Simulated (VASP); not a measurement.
# Fe (Im-3m) in VASP: notebook, part 2 of 2

VASP 6.6.1.

### Step 4. Single point, PBE, collinear spin, ferromagnetic start

INCAR

```
SYSTEM = Fe
PREC     = Accurate       ! precision mode
ENCUT    = 600            ! plane-wave cutoff, eV
EDIFF    = 1E-6           ! SCF threshold, eV
ISMEAR   = 0              ! smearing method
SIGMA    = 0.05           ! smearing width, eV
LREAL    = .False.        ! projectors in reciprocal space
LASPH    = .True.         ! aspherical terms in the spheres
NELM     = 200            ! most SCF steps
ALGO     = Normal         ! electronic algorithm
ISIF     = 2              ! what is computed and relaxed
LWAVE    = .False.        ! write WAVECAR
LCHARG   = .False.        ! write CHGCAR
ISPIN    = 2              ! spin polarisation
MAGMOM   = 3.01           ! initial moments
LORBIT   = 11             ! projections on sites
NUPDOWN  = 3.01           ! fixed moment
LMAXMIX  = 4              ! l up to which the mixer works
GGA      = PE             ! functional
NBANDS   = 14             ! bands
GGA_COMPAT= .False.
```

KPOINTS

```
regular mesh
0
Gamma
  13 13 13
  0 0 0
```

POSCAR

```
Fe
1.0
   -1.4333000000      1.4333000000      1.4333000000
    1.4333000000     -1.4333000000      1.4333000000
    1.4333000000      1.4333000000     -1.4333000000
Fe
1
Direct
    0.0000000000      0.0000000000      0.0000000000
```

Potentials or basis: VASP PAW PBE potentials, release 64 (Fe).

Command:

```bash
$ cat potpaw_PBE.64/Fe/POTCAR > POTCAR
$ mpirun -np 1 vasp_std > vasp.out
```

OUTCAR:

```text
SYSTEM = Fe
   PREC = Accurate
   ENCUT = 600
   EDIFF = 1E-6
   ISMEAR = 0
   LREAL = .False.
   LASPH = .True.
   NELM = 200
   ISIF = 2
   ISPIN = 2
   LORBIT = 11
   NUPDOWN = 3.01
   GGA = PE

 ion  position               nearest neighbor table
   1  0.000  0.000  0.000-

  LATTYP: Found a body centered cubic cell.
 ALAT       =     2.8666000000

  Lattice vectors:

 A1 = (  -1.4333000000,   1.4333000000,   1.4333000000)
 A2 = (   1.4333000000,  -1.4333000000,   1.4333000000)
 A3 = (   1.4333000000,   1.4333000000,  -1.4333000000)

Analysis of symmetry for initial positions (statically):
=====================================================================
 Subroutine PRICEL returns:
 Original cell was already a primitive cell.

 Routine SETGRP: Setting up the symmetry group for a
 body centered cubic supercell.

 Subroutine GETGRP returns: Found 48 space group operations
 (whereof 48 operations were pure point group operations)
 out of a pool of 48 trial point group operations.

The static configuration has the point symmetry O_h .

Analysis of symmetry for dynamics (positions and initial velocities):
=====================================================================
 Subroutine PRICEL returns:
 Original cell was already a primitive cell.

 Routine SETGRP: Setting up the symmetry group for a
 body centered cubic supercell.

 Subroutine GETGRP returns: Found 48 space group operations
 (whereof 48 operations were pure point group operations)
 out of a pool of 48 trial point group operations.

The dynamic configuration has the point symmetry O_h .

Analysis of structural, dynamic, and magnetic symmetry:
=====================================================================
 Subroutine PRICEL returns:
 Original cell was already a primitive cell.

 Routine SETGRP: Setting up the symmetry group for a
 body centered cubic supercell.

 Subroutine GETGRP returns: Found 48 space group operations
[... 162 lines left out ...]
      3       2.9196      1.00000
      4       2.9196      1.00000
      5       4.2399      1.00000
      6       4.2399      1.00000
      7      29.9669      0.00000
      8      29.9669      0.00000
      9      29.9669      0.00000
     10      34.8841      0.00000
     11      34.8841      0.00000
     12      36.8474      0.00000
     13      36.8474      0.00000
     14      36.8487      0.00000
[... 379 lines left out ...]
      3       2.5805      1.00000
      4       4.1556      1.00000
      5       4.3320      1.00000
      6       5.2515      1.00000
      7      18.3416      0.00000
      8      22.4133      0.00000
      9      24.1063      0.00000
     10      31.5916      0.00000
     11      35.4334      0.00000
     12      37.7147      0.00000
     13      39.5581      0.00000
     14      42.8495      0.00000

 [... further k-points ...]

 spin component 2

 k-point     1 :       0.0000    0.0000    0.0000
  band No.  band energies     occupation
      1      -2.4127      1.00000
      2       5.6759      0.00000
      3       5.6759      0.00000
      4       5.6759      0.00000
      5       7.4469      0.00000
      6       7.4469      0.00000
      7      30.0120      0.00000
      8      30.0120      0.00000
      9      30.0120      0.00000
     10      35.2836      0.00000
     11      35.2836      0.00000
     12      38.0935      0.00000
     13      38.0941      0.00000
     14      38.6688      0.00000
[... 379 lines left out ...]
      3       4.8397      1.00000
      4       7.3026      0.00000
      5       7.5772      0.00000
      6       8.0606      0.00000
      7      19.5366      0.00000
      8      23.1573      0.00000
      9      25.2679      0.00000
     10      31.9792      0.00000
     11      36.4141      0.00000
     12      38.2880      0.00000
     13      40.2299      0.00000
     14      43.7767      0.00000

 [... further k-points ...]

------------------------ aborting loop because EDIFF is reached ----------------------------------------

  FORCE on cell =-STRESS in cart. coord.  units (eV):
  Direction    XX          YY          ZZ          XY          YZ          ZX
  --------------------------------------------------------------------------------------
  -------------------------------------------------------------------------------------
  Total        1.0103171      1.0103171      1.0103171     -0.0000000      0.0000000      0.0000000
  in kB      137.4348902    137.4348902    137.4348902     -0.0000000      0.0000000      0.0000000
  external PRESSURE =     137.4348902 kB  Pullay stress =       0.0000000 kB

 VOLUME and BASIS-vectors are now :
 -----------------------------------------------------------------------------
  energy-cutoff  :      600.00
  volume of cell :       11.78
      direct lattice vectors                 reciprocal lattice vectors
    -1.433300000  1.433300000  1.433300000     0.000000000  0.348845322  0.348845322
     1.433300000 -1.433300000  1.433300000     0.348845322  0.000000000  0.348845322
     1.433300000  1.433300000 -1.433300000     0.348845322  0.348845322  0.000000000

 POSITION                                       TOTAL-FORCE (eV/Angst)
 -----------------------------------------------------------------------------------
      0.00000      0.00000      0.00000        -0.000000      0.000000      0.000000
 -----------------------------------------------------------------------------------
    total drift:                                0.000000     -0.000000      0.000000

  FREE ENERGIE OF THE ION-ELECTRON SYSTEM (eV)
  ---------------------------------------------------
  free  energy   TOTEN  =        -7.9770209540 eV

  energy  without entropy=       -7.9754795881  energy(sigma->0) =       -7.97625027

 total charge

# of ion       s       p       d       tot
------------------------------------------
    1        0.492   0.537   6.161   7.189

 magnetization (x)

# of ion       s       p       d       tot
------------------------------------------
    1        0.006   0.015   2.944   2.964
```

stdout:

```text
POSCAR found type information on POSCAR Fe
 POSCAR found :  1 types and       1 ions
 scaLAPACK will be used
 LDA part: xc-table for (Slater+PW92), standard interpolation
 POSCAR, INCAR and KPOINTS ok, starting setup
 FFT: planning ... GRIDC
 FFT: planning ... GRID_SOFT
 FFT: planning ... GRID
 WAVECAR not read
 entering main loop
```

Wall time 25 s (1 thread of Intel Xeon 8481C, shared host); peak memory 0.15 GiB.

What came out:

| Quantity | Value |
| --- | --- |
| Free energy | -7.9770 eV |
| Pressure | 13.7 GPa |
| Net moment | 3.01 μB per cell |
| Site moments | Fe +2.96 μB |
| Valence electrons inside the program's atomic spheres | Fe 7.19 |

Caveat: the cell stands under pressure; the total moment is fixed, so each spin has its own Fermi level and the state may be an excited one.

### Step 5. Single point, PBE, collinear spin, ferromagnetic start

INCAR

```
SYSTEM = Fe
ALGO     = Normal         ! electronic algorithm
EDIFF    = 1E-6           ! SCF threshold, eV
ENCUT    = 600            ! plane-wave cutoff, eV
GGA      = PE             ! functional
GGA_COMPAT= .False.      
ISIF     = 2              ! what is computed and relaxed
ISMEAR   = 0              ! smearing method
ISPIN    = 2              ! spin polarisation
LASPH    = .True.         ! aspherical terms in the spheres
LCHARG   = .False.        ! write CHGCAR
LMAXMIX  = 4              ! l up to which the mixer works
LORBIT   = 11             ! projections on sites
LREAL    = .False.        ! projectors in reciprocal space
LWAVE    = .False.        ! write WAVECAR
MAGMOM   = 1.5            ! initial moments
NBANDS   = 14             ! bands
NELM     = 200            ! most SCF steps
NUPDOWN  = 1.5            ! fixed moment
PREC     = Accurate       ! precision mode
SIGMA    = 0.05           ! smearing width, eV
```

KPOINTS

```
k-points
0
Gamma
  13 13 13
  0 0 0
```

POSCAR is that of step 4.

Command:

```bash
$ cat potpaw_PBE.64/Fe/POTCAR > POTCAR
$ mpirun -np 1 vasp_std > vasp.out
```

Run time: 22 s. Hardware: 1 thread of Intel Xeon 8481C, shared host; peak memory 0.15 GiB.

Results (log left out):

* Free energy: -8.0690 eV
* Pressure: -16.4 GPa
* Net moment: 1.50 μB per cell
* Site moments: Fe +1.52 μB
* Valence electrons inside the program's atomic spheres: Fe 7.19

Caveat: the cell stands under tension; the total moment is fixed, so each spin has its own Fermi level and the state may be an excited one.

### Step 6. Overview

```csv
spin,fixed moment (μB),pressure (GPa),moment (μB)
"collinear, zero start",0.0,-24.1,0.00
"collinear, ferromagnetic start",3.51,32.2,3.51
"collinear, ferromagnetic start",3.01,13.7,3.01
"collinear, ferromagnetic start",1.5,-16.4,1.50
```

Alike in all rows: task single point; level PBE; potentials or basis VASP PAW PBE potentials, release 64 (Fe); cell as given; k mesh 13 × 13 × 13; cutoff (eV) 600; smearing gaussian 0.05 eV.

Caveats: the total moment is fixed, so each spin has its own Fermi level and the state may be an excited one (at least some runs); the cell stands under tension (at least some runs); the cell stands under pressure (at least some runs); the total moment is fixed, so each spin has its own Fermi level (at least some runs).

Absolute energies hang on the potentials; compare differences alone.
